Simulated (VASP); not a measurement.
**TlPd3: single point with PBEsol**

TlPd3:

```
Tl Pd
1.0
    -2.06497    2.06497    3.77487
     2.06497   -2.06497    3.77487
     2.06497    2.06497   -3.77487
Tl Pd
1 3
Cartesian
  0.0000 0.0000 0.0000
  0.0000 2.0650 1.8874
  2.0650 0.0000 1.8874
  0.0000 0.0000 3.7749
```

```
Program                 : VASP 6.6.1
Task                    : single point
Functional              : PBEsol
Potentials or basis     : VASP PAW PBE potentials, release 64 (Tl_d, Pd)
Cutoff                  : 520 eV
k mesh                  : 14 × 14 × 14
Occupations             : gaussian, width 0.1 eV
Spin                    : no spin polarisation
Dipole correction       : no
k mesh for the DOS      : 21 × 21 × 21
Occupations for the DOS : tetrahedron
Further INCAR settings  : ALGO = Fast; EDIFF = 1e-07; NBANDS = 30
```

```yaml
Valence_electrons_inside_the_program's_atomic_spheres: Tl 11.35; Pd 9.45, 9.44 (each value once)
```

Levels at points of the mesh, in eV from the Fermi level:
```csv
k point,band 18,band 19,band 20,band 21,band 22,band 23,band 24,band 25
"(0.00, 0.00, 0.00)",-0.86,-0.77,-0.77,-0.25,2.35,3.63,5.77,5.77
```

Run time: 11 min on 1 thread of Intel(R) Xeon(R) 6975P-C (Granite Rapids), on a shared host, peak memory 1.2 GiB.

Caveat: spin-orbit coupling is left out, which moves the levels of the heavy elements.
